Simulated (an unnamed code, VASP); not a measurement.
# Ti23AlHO48 in VASP and in the unnamed code

```
H O Ti Al
1.0
     9.18740    0.00000    0.00000
     0.00000    9.18740    0.00000
     0.00000    0.00000    8.87610
H O Ti Al
1 48 23 1
Direct
  0.72814 0.55229 0.33353
  0.65592 0.62995 0.33347
  0.90157 0.59752 0.16886
  0.90161 0.59756 0.49801
  0.84123 0.35161 0.33343
  0.59175 0.39898 0.17056
  0.59173 0.39900 0.49623
  0.84371 0.84556 0.33345
  0.65229 0.65049 0.00125
  0.65233 0.65048 0.66562
  0.40263 0.59563 0.17145
  0.40260 0.59562 0.49544
  0.59497 0.89762 0.16884
  0.59499 0.89767 0.49809
  0.84400 0.34795 0.00065
  0.84396 0.34800 0.66622
  0.15243 0.65113 0.33342
  0.65085 0.14920 0.33345
  0.84560 0.84731 0.99833
  0.84560 0.84734 0.66861
  0.09590 0.40086 0.16581
  0.09590 0.40086 0.50109
  0.34560 0.34851 0.33345
  0.34522 0.84777 0.33344
  0.90037 0.59784 0.83346
  0.09480 0.90203 0.16740
  0.09476 0.90199 0.49947
  0.59612 0.40128 0.83345
  0.90069 0.09843 0.16722
  0.90066 0.09845 0.49966
  0.15062 0.65108 0.00053
  0.15062 0.65107 0.66636
  0.65016 0.15032 0.99996
  0.65008 0.15041 0.66694
  0.34572 0.34690 0.99947
  0.34575 0.34686 0.66743
  0.34642 0.84624 0.00020
  0.34640 0.84623 0.66668
  0.40210 0.59673 0.83344
  0.59515 0.90047 0.83344
  0.15282 0.15187 0.33348
  0.40166 0.09703 0.16673
  0.40164 0.09700 0.50016
  0.09381 0.40104 0.83342
  0.15242 0.15139 0.00060
  0.15243 0.15135 0.66629
  0.09587 0.90226 0.83347
  0.90210 0.09792 0.83340
  0.40100 0.09596 0.83348
  0.75187 0.76605 0.15979
  0.75187 0.76612 0.50716
  0.01170 0.50706 0.33345
  0.75546 0.25034 0.16678
  0.75564 0.25017 0.50000
  0.50968 0.49009 0.00490
  0.50977 0.49000 0.66185
  0.99698 0.51310 0.00197
  0.99694 0.51318 0.66497
  0.50171 0.00844 0.33349
  0.00628 0.00330 0.33344
  0.73469 0.74925 0.83345
  0.26618 0.74420 0.16610
  0.26616 0.74418 0.50073
  0.49839 0.01033 0.99888
  0.49829 0.01041 0.66807
  0.76300 0.24318 0.83336
  0.01153 0.99697 0.00169
  0.01175 0.99685 0.66536
  0.24854 0.25721 0.16695
  0.24847 0.25731 0.50000
  0.26286 0.73978 0.83343
  0.23863 0.26090 0.83350
  0.49047 0.49371 0.33342
```

Alike in both runs: functional r2SCAN; k mesh 1 × 1 × 1; no spin polarisation.

The unnamed code relaxed the structure, and its values are those at the end. VASP's run is a single point on that final structure, the one shown.

```csv
,VASP,unnamed code
version,VASP 6.6.1,unnamed code
potentials or method,"VASP PAW PBE potentials, release 64 (H, O, Ti_sv, Al)","scalar-relativistic, plane waves, PAW"
plane-wave cutoff (eV),580,500
occupations,"gaussian, width 0.01 eV",fixed
valence electrons in the cell,568,568
```

The unnamed code gave:

- gap on the k mesh at the Fermi level (eV): 2.34
- least direct gap on the mesh (eV): 2.34
- rms of the force components (eV/Å): 0.002

What did VASP give for the same quantities?

gap on the k mesh at the Fermi level (eV): 2.35; least direct gap on the mesh (eV): 2.35; rms of the force components (eV/Å): 0.058.

VASP's potentials were made for PBE, not for r2SCAN.

Cost of the runs:

- unnamed code: 12 min of wall time on 8 threads of an Intel Xeon at 2.5 GHz (Skylake/Cascade Lake), started by `dft run input.yaml --threads 8 --pin off --max-ram 18432MiB --backend cpu --events-out ev --progress --plain --runs-dir out`.

Each run was timed once on a shared host, so it is rough. The unnamed code's time covers its whole relaxation, of 15 steps. The unnamed code was a development build.
